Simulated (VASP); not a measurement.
# InAs (Fm-3m) in VASP: notebook, part 2 of 2

VASP 6.6.1. The steps go on from the part before.

## (3) Single point, r2SCAN

Input file POSCAR:

```
InAs
1.0
    0.0000000000      2.8414336054      2.8414336054
    2.8414336054      0.0000000000      2.8414336054
    2.8414336054      2.8414336054      0.0000000000
In As
1 1
Direct
    0.0000000000      0.0000000000      0.0000000000
    0.5000000000      0.5000000000      0.5000000000
```

Input file INCAR.step1:

```
SYSTEM = InAs
PREC = Accurate
ENCUT = 550
ISMEAR = -1
SIGMA = 0.02
LREAL = .FALSE.
LASPH = .TRUE.
NELM = 120
NBANDS = 16
GGA = PE
ALGO = Normal
EDIFF = 1E-5
LWAVE = .TRUE.
LCHARG = .FALSE.
GGA_COMPAT = .FALSE.
```

Input file INCAR.step2:

```
SYSTEM = InAs
PREC = Accurate
ENCUT = 550
EDIFF = 1E-6
ISMEAR = -1
SIGMA = 0.02
LREAL = .FALSE.
LASPH = .TRUE.
NELM = 120
ALGO = Normal
ISIF = 2
LWAVE = .FALSE.
LCHARG = .FALSE.
METAGGA = R2SCAN
LMIXTAU = .TRUE.
NBANDS = 16
ISTART = 1
GGA_COMPAT = .FALSE.
```

Input file KPOINTS:

```
Automatic mesh
0
G
  6 6 6
  0 0 0
```

Potentials or basis: VASP PAW PBE potentials, release 64 (In_d, As).

The run is started by

```
$ cat potpaw_PBE.64/In_d/POTCAR potpaw_PBE.64/As/POTCAR > POTCAR
$ cp INCAR.step1 INCAR
$ mpirun -np 1 vasp_std > vasp.out
$ cp INCAR.step2 INCAR
$ mpirun -np 1 vasp_std > vasp.out
```

OUTCAR:

```text
SYSTEM = InAs
   PREC = Accurate
   ENCUT = 550
   EDIFF = 1E-6
   ISMEAR = -1
   LREAL = .FALSE.
   LASPH = .TRUE.
   NELM = 120
   ISIF = 2
   METAGGA = R2SCAN
   ISTART = 1

 ion  position               nearest neighbor table
   1  0.000  0.000  0.000-   2 2.84   2 2.84   2 2.84   2 2.84   2 2.84   2 2.84
   2  0.500  0.500  0.500-   1 2.84   1 2.84   1 2.84   1 2.84   1 2.84   1 2.84

  LATTYP: Found a face centered cubic cell.
 ALAT       =     5.6828672108

[... 479 lines left out ...]
     16      21.3783      0.00000

------------------------ aborting loop because EDIFF is reached ----------------------------------------

  FORCE on cell =-STRESS in cart. coord.  units (eV):
  Direction    XX          YY          ZZ          XY          YZ          ZX
  --------------------------------------------------------------------------------------
  -------------------------------------------------------------------------------------
  Total        0.0643230      0.0643230      0.0643230     -0.0000000      0.0000000      0.0000000
  in kB        2.2461268      2.2461268      2.2461268     -0.0000000      0.0000000      0.0000000
  external PRESSURE =       2.2461268 kB  Pullay stress =       0.0000000 kB

 VOLUME and BASIS-vectors are now :
 -----------------------------------------------------------------------------
  energy-cutoff  :      550.00
  volume of cell :       45.88
      direct lattice vectors                 reciprocal lattice vectors
     0.000000000  2.841433605  2.841433605    -0.175967511  0.175967511  0.175967511
     2.841433605  0.000000000  2.841433605     0.175967511 -0.175967511  0.175967511
     2.841433605  2.841433605  0.000000000     0.175967511  0.175967511 -0.175967511

 POSITION                                       TOTAL-FORCE (eV/Angst)
 -----------------------------------------------------------------------------------
      0.00000      0.00000      0.00000         0.000000     -0.000000      0.000000
      2.84143      2.84143      2.84143        -0.000000      0.000000     -0.000000
 -----------------------------------------------------------------------------------
    total drift:                                0.000000     -0.000000     -0.000000

  FREE ENERGIE OF THE ION-ELECTRON SYSTEM (eV)
  ---------------------------------------------------
  free  energy   TOTEN  =       -37.5962944713 eV

  energy  without entropy=      -37.5924124675  energy(sigma->0) =      -37.59435347
```

OSZICAR.step1:

```text
N       E                     dE             d eps       ncg     rms          rms(c)
DAV:   1     0.109616975210E+03    0.10962E+03   -0.86271E+03   520   0.134E+03
DAV:   2    -0.351416303107E+00   -0.10997E+03   -0.10456E+03   568   0.306E+02
DAV:   3    -0.733308713880E+01   -0.69817E+01   -0.69258E+01   648   0.720E+01
DAV:   4    -0.749476476180E+01   -0.16168E+00   -0.16160E+00   632   0.114E+01
DAV:   5    -0.750041356457E+01   -0.56488E-02   -0.56487E-02   760   0.178E+00    0.377E+00
DAV:   6    -0.734243385629E+01    0.15798E+00   -0.25398E-01   712   0.899E+00    0.206E+00
DAV:   7    -0.733036046561E+01    0.12073E-01   -0.67612E-02   784   0.276E+00    0.593E-01
DAV:   8    -0.733048044822E+01   -0.11998E-03   -0.57945E-03   664   0.104E+00    0.124E-01
DAV:   9    -0.733062317710E+01   -0.14273E-03   -0.49316E-04   704   0.291E-01    0.728E-02
DAV:  10    -0.733062003967E+01    0.31374E-05   -0.25178E-05   608   0.428E-02
   1 F= -.73306200E+01 E0= -.73288267E+01  d E =-.358670E-02
```

Wall time 34 s (1 thread of Intel Xeon Platinum 8259CL at 2.50GHz (Skylake/Cascade Lake), shared host); peak memory 0.19 GiB.

Results:

| Property | Result |
| --- | --- |
| Free energy | -37.5963 eV |
| Pressure | 0.2 GPa |
| Band gap on the k mesh | zero (bands 9 and 10 overlap by 2.80 eV) |

Caveat: the structure was generated, so it needn't be the stable form of InAs; the PAW data sets were made with another functional, which shifts forces and pressure a little; spin-orbit coupling is left out, which moves the levels of the heavy elements.

## (4) Single point, r2SCAN

POSCAR is that of step 3.

Input file INCAR.step1:

```
SYSTEM = InAs
ALGO = Normal
EDIFF = 1E-5
ENCUT = 550
GGA = PE
GGA_COMPAT = .False.
ISMEAR = -1
LASPH = .True.
LCHARG = .False.
LREAL = .False.
LWAVE = .True.
NBANDS = 16
NELM = 120
PREC = Accurate
SIGMA = 0.02
```

Input file INCAR.step2:

```
SYSTEM = InAs
ALGO = Normal
EDIFF = 1E-6
ENCUT = 550
GGA_COMPAT = .False.
ISIF = 2
ISMEAR = -1
ISTART = 1
LASPH = .True.
LCHARG = .True.
LELF = .True.
LMIXTAU = .True.
LREAL = .False.
LVHAR = .True.
LWAVE = .False.
METAGGA = R2SCAN
NBANDS = 16
NELM = 120
PREC = Accurate
SIGMA = 0.02
```

Input file KPOINTS:

```
k-points
0
Gamma
  8 8 8
  0 0 0
```

The run is started by

```
$ cat potpaw_PBE.64/In_d/POTCAR potpaw_PBE.64/As/POTCAR > POTCAR
$ cp INCAR.step1 INCAR
$ mpirun -np 1 vasp_std > vasp.out
$ cp INCAR.step2 INCAR
$ mpirun -np 1 vasp_std > vasp.out
```

Run time: 67 s. Hardware: 1 thread of Intel Xeon Platinum 8259CL at 2.50GHz (Skylake/Cascade Lake), shared host; peak memory 0.19 GiB.

Results (log left out):

```yaml
Free_energy: -37.5685 eV
Pressure: 0.1 GPa
Band_gap_on_the_k_mesh: zero (bands 9 and 10 overlap by 2.79 eV)
```

Levels at points of the mesh, in eV from the Fermi level:
```tsv
k point	band 6	band 7	band 8	band 9	band 10	band 11	band 12	band 13
(0.00, 0.00, 0.00)	-12.90	-0.33	-0.33	-0.33	-0.01	7.59	7.59	7.59
(0.50, 0.00, 0.00)	-11.04	-6.94	0.10	0.10	2.56	3.50	3.50	5.03
(0.50, 0.50, 0.00)	-9.99	-5.14	-2.83	-2.52	-2.52	4.15	10.12	10.12
```

Caveat: the structure was generated, so it needn't be the stable form of InAs; the PAW data sets were made with another functional, which shifts forces and pressure a little; spin-orbit coupling is left out, which moves the levels of the heavy elements.

## (5) Single point, PBE, non-collinear spin, zero start, spin-orbit coupling

Input file INCAR:

```
ALGO = Normal
EDIFF = 1E-6
ENCUT = 500
GGA = PE
GGA_COMPAT = F
ISIF = 2
ISMEAR = -1
LASPH = T
LCHARG = T
LNONCOLLINEAR = T
LORBIT = 11
LORBMOM = T
LREAL = F
LSORBIT = T
LVHAR = T
LWAVE = F
MAGMOM = 0 0 0 0 0 0
NBANDS = 30
NELM = 200
PREC = Accurate
SIGMA = 0.02
```

Input file KPOINTS:

```
k-points
0
Gamma
  6 6 6
```

POSCAR is that of step 4.

Potentials or basis: VASP PAW PBE potentials, release 64 (In_d, As).

The run is started by

```
$ cat potpaw_PBE.64/In_d/POTCAR potpaw_PBE.64/As/POTCAR > POTCAR
$ mpirun -np 1 vasp_ncl > vasp.out
```

OUTCAR:

```text
EDIFF = 1E-6
   ENCUT = 500
   GGA = PE
   ISIF = 2
   ISMEAR = -1
   LASPH = T
   LNONCOLLINEAR = T
   LORBIT = 11
   LREAL = F
   LSORBIT = T
   NELM = 200
   PREC = Accurate

 ion  position               nearest neighbor table
   1  0.000  0.000  0.000-   2 2.84   2 2.84   2 2.84   2 2.84   2 2.84   2 2.84
   2  0.500  0.500  0.500-   1 2.84   1 2.84   1 2.84   1 2.84   1 2.84   1 2.84

  LATTYP: Found a face centered cubic cell.
 ALAT       =     5.6828672108

  Lattice vectors:

 A1 = (   0.0000000000,   2.8414336054,   2.8414336054)
 A2 = (   2.8414336054,   0.0000000000,   2.8414336054)
[... 810 lines left out ...]
     0.0000029     0.0000007     0.0000000     0.0000007     0.0000000
 l=   3
     0.0000000     0.0000000     0.0000000     0.0000000     0.0000000     0.0000000     0.0000000
     0.0000000     0.0000000     0.0000000     0.0000000     0.0000000     0.0000000     0.0000000
     0.0000000     0.0000000     0.0000000     0.0000000     0.0000000     0.0000000     0.0000000
     0.0000000     0.0000000     0.0000000     0.0000000     0.0000000     0.0000000     0.0000000
     0.0000000     0.0000000     0.0000000     0.0000000     0.0000000     0.0000000     0.0000000
     0.0000000     0.0000000     0.0000000     0.0000000     0.0000000     0.0000000     0.0000000
     0.0000000     0.0000000     0.0000000     0.0000000     0.0000000     0.0000000     0.0000000

 total charge

# of ion       s       p       d       tot
------------------------------------------
    1        0.879   0.584   9.884  11.347
    2        1.262   1.461   0.025   2.749
--------------------------------------------------
tot          2.141   2.046   9.909  14.096

 magnetization (x)

# of ion       s       p       d       tot
------------------------------------------
    1       -0.000  -0.000   0.000  -0.000
    2        0.000   0.000  -0.000   0.000
--------------------------------------------------
tot         -0.000  -0.000   0.000  -0.000

 magnetization (y)

# of ion       s       p       d       tot
------------------------------------------
    1        0.000  -0.000  -0.000  -0.000
    2        0.000   0.000   0.000   0.000
--------------------------------------------------
tot          0.000   0.000  -0.000  -0.000

 magnetization (z)

# of ion       s       p       d       tot
------------------------------------------
    1       -0.000   0.000   0.000  -0.000
    2        0.000   0.000  -0.000  -0.000
--------------------------------------------------
tot         -0.000   0.000   0.000  -0.000
```

stdout:

```text
POSCAR found type information on POSCAR InAs
 POSCAR found :  2 types and       2 ions
 scaLAPACK will be used
 LDA part: xc-table for (Slater+PW92), standard interpolation
 POSCAR, INCAR and KPOINTS ok, starting setup
 FFT: planning ... GRIDC
 FFT: planning ... GRID_SOFT
 FFT: planning ... GRID
 WAVECAR not read
 entering main loop
```

It took 59 s on 1 thread of Intel Xeon Platinum 8259CL at 2.50GHz (Skylake/Cascade Lake), shared host; peak memory 0.28 GiB.

What came out:

| Quantity | Value |
| --- | --- |
| Free energy | -7.3829 eV |
| Pressure | 2.5 GPa |
| Net moment | 0.00 μB per cell |
| Valence electrons inside the program's atomic spheres | In 11.35; As 2.75 |

Moments on the atoms (μB; x, y, z):
```
In  0.00 0.00 0.00
As  0.00 0.00 0.00
```

Caveat: the structure was generated, so it needn't be the stable form of InAs.

## (6) The runs side by side

| level | spin | k mesh | cutoff (eV) | gap on the mesh (eV) | pressure (GPa) |
| --- | --- | --- | --- | --- | --- |
| PBEsol | off | 4 × 4 × 4 | 500 | none | 0.0 |
| r2SCAN | off | 6 × 6 × 6 | 550 | none | 0.2 |
| r2SCAN | off | 8 × 8 × 8 | 550 | none | 0.1 |
| PBE | non-collinear, zero start, SOC | 6 × 6 × 6 | 500 | - | 2.5 |

Alike in all rows: task single point; potentials or basis VASP PAW PBE potentials, release 64 (In_d, As); cell as given; smearing fermi-dirac 0.02 eV.

Caveats: some runs use coarse meshes; the structure was generated, so it needn't be the stable form of InAs; the PAW data sets were made with another functional, which shifts forces and pressure a little (at least some runs); spin-orbit coupling is left out, which moves the levels of the heavy elements (at least some runs).

Absolute energies hang on the potentials; compare differences alone.
